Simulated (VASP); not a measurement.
A run of VASP 6.6.1 is set up as follows.

INCAR

```
SYSTEM = Rh
ALGO     = Normal         ! electronic algorithm
EDIFF    = 1E-6           ! SCF threshold, eV
ENCUT    = 520            ! plane-wave cutoff, eV
GGA      = PE             ! functional
ISIF     = 2              ! what is computed and relaxed
ISMEAR   = 0              ! smearing method
ISPIN    = 2              ! spin polarisation
LASPH    = .TRUE.         ! aspherical terms in the spheres
LCHARG   = .TRUE.         ! write CHGCAR
LELF     = .TRUE.         ! ELF
LMAXMIX  = 4              ! l up to which the mixer works
LORBIT   = 11             ! projections on sites
LREAL    = .FALSE.        ! projectors in reciprocal space
LVHAR    = .TRUE.       
LWAVE    = .FALSE.        ! write WAVECAR
MAGMOM   = 0.75           ! initial moments
NBANDS   = 18             ! bands
NELM     = 150            ! most SCF steps
NUPDOWN  = 0.75           ! fixed moment
PREC     = Accurate       ! precision mode
SIGMA    = 0.15           ! smearing width, eV
```

File KPOINTS:

```
k-points
0
G
  22 22 22
  0 0 0
```

File POSCAR:

```
Rh
1.0
    0.0000000000      1.8759669087      1.8759669087
    1.8759669087      0.0000000000      1.8759669087
    1.8759669087      1.8759669087      0.0000000000
Rh
1
Direct
    0.0000000000      0.0000000000      0.0000000000
```

Potentials or basis: VASP PAW PBE potentials, release 64 (Rh_pv).

The run is started by

```bash
$ cat potpaw_PBE.64/Rh_pv/POTCAR > POTCAR
$ mpirun -np 1 vasp_std > vasp.out
```

(1) Estimate the pressure.

## Answers

(1) 23.6 GPa.

Caveat: the cell stands under pressure; the total moment is fixed, so each spin has its own Fermi level and the state may be an excited one.

Timing: the PBE single point behind this needed 65 s (wall time) on one MPI rank of AMD EPYC 9R45 (Zen 5). The host was shared with other jobs.
